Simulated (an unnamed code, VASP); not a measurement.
CdS in VASP and in the unnamed code

```xyz
2
Lattice="0.0000 2.9635 2.9635 2.9635 0.0000 2.9635 2.9635 2.9635 0.0000" Properties=species:S:1:pos:R:3 pbc="T T T"
Cd    0.0000    0.0000    0.0000
S     1.4817    1.4817    1.4817
```

Alike in both runs: task single point; functional PBE; k mesh 8 × 8 × 8; occupations gaussian, width 0.02 eV; no spin polarisation.

|  | VASP | unnamed code |
| --- | --- | --- |
| version | VASP 6.6.1 | unnamed code |
| potentials or method | VASP PAW PBE potentials, release 64 (Cd, S) | scalar-relativistic, plane waves, PAW |
| plane-wave cutoff (eV) | 500 | 420 |
| valence electrons in the cell | 18 | 26 |

```csv
,VASP,unnamed code,unnamed code less VASP
gap on the k mesh at the Fermi level (eV),1.04,1.04,-0.003
least direct gap on the mesh (eV),1.04,1.04,-0.003
pressure (GPa),0.3,0.0,-0.27
```

VASP's potentials hold 18 valence electrons a cell and the unnamed code's 26, so a difference there can come from the potentials and not from the codes.

Cost of the runs:

- unnamed code: 4.9 s of wall time on 8 threads of an Intel Xeon Platinum 8259CL (Skylake/Cascade Lake), started by `dft run input.yaml --threads 8 --pin off --max-ram 22528MiB --backend cpu --events-out ev --progress --plain --runs-dir out`.

Each time is that of a single run on a shared host, so it is rough. A time includes anything else that the run computed. The unnamed code was a development build. These times show the scale of the cost.
